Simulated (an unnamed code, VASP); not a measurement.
Two plane-wave programs on Rb2Sb

```
CELL_PARAMETERS angstrom
7.98430 0.00000 0.00000
0.00000 7.98430 0.00000
0.00000 0.00000 7.98430
ATOMIC_POSITIONS crystal
Rb 0.25000 0.25000 0.25000
Rb 0.25000 0.75000 0.75000
Rb 0.75000 0.75000 0.25000
Rb 0.75000 0.25000 0.75000
Sb 0.00000 0.00000 0.00000
Sb 0.50000 0.50000 0.50000
```

Alike in both runs: functional PBE; k mesh 4 × 4 × 4; occupations gaussian, width 0.1 eV; no spin polarisation.

The unnamed code relaxed the structure, and its values are those at the end. VASP's run is a single point on that final structure, the one shown.

```csv
,VASP,unnamed code
version,VASP 6.6.1,unnamed code
potentials or method,"VASP PAW PBE potentials, release 64 (Rb_sv, Sb)","scalar-relativistic, plane waves, PAW"
plane-wave cutoff (eV),520,420
valence electrons in the cell,46,66
```

|  | VASP | unnamed code | unnamed code less VASP |
| --- | --- | --- | --- |
| gap on the k mesh at the Fermi level (eV) | none | none | - |
| pressure (GPa) | 0.1 | 0.1 | -0.01 |

A gap of «none» marks a metal or a gap that the smearing closes. The functional is the same, so the differences come from potentials, cutoffs and numerics. VASP's potentials hold 46 valence electrons a cell and the unnamed code's 66, so a difference there can come from the potentials and not from the codes.

Spin-orbit coupling is off throughout.

How long it took:

|  | unnamed code | VASP |
| --- | --- | --- |
| wall time | 143 s | not given |
| run on | 1 thread | 1 core |
| processor | Intel Xeon Platinum 8488C (Sapphire Rapids) | AMD EPYC 9R45 (Zen 5) |
| launch command | `dft run input.yaml --threads 1 --pin off --max-ram 2560MiB --backend cpu --events-out ev --progress --plain --runs-dir out` | `mpirun -np 1 vasp_std > vasp.out` |

Each time is that of a single run on a host shared with other jobs, which can slow it. The unnamed code's time covers its whole relaxation, of 10 steps. The unnamed code was a development build. These times show the scale of the cost.
